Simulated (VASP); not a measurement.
Sr, 1 atom in the cell. The structure is cubic, space group Fm-3m (No. 225). The conventional cell has a = 6.085 Å, b = 6.085 Å, c = 6.085 Å, α = 90.00°, β = 90.00°, γ = 90.00°. Sr (site symmetry m-3m) has 12 Sr at 4.30 Å within 5.6 Å. 

| Item | Value |
| --- | --- |
| Program | VASP 6.6.1 |
| Task | relaxation of cell and atoms |
| Functional | PBEsol |
| Potentials or basis | VASP PAW PBE potentials, release 64 (Sr_sv) |
| Cutoff | 500 eV |
| k mesh | 6 × 6 × 6 |
| Occupations | methfessel-paxton, width 0.05 eV |
| Spin | no spin polarisation |
| Dipole correction | no |
| Further INCAR settings | ALGO = Normal; EDIFF = 1e-07; IBRION = 2; EDIFFG = -0.03; NSW = 80; ISIF = 3 |

Potentials or basis: VASP PAW PBE potentials, release 64 (Sr_sv).

Command:

```console
$ cat potpaw_PBE.64/Sr_sv/POTCAR > POTCAR
$ mpirun -np 1 vasp_std > vasp.out
```

Hardware: 1 thread of Intel(R) Xeon(R) Processor (Emerald Rapids), on a shared host.

Problem. How long does it take, and how much memory?

Solution. Run time: 18 s on 1 thread of Intel(R) Xeon(R) Processor (Emerald Rapids), on a shared host, peak memory 0.18 GiB. Counts: scf iterations 32, k points 16, ion steps 3.
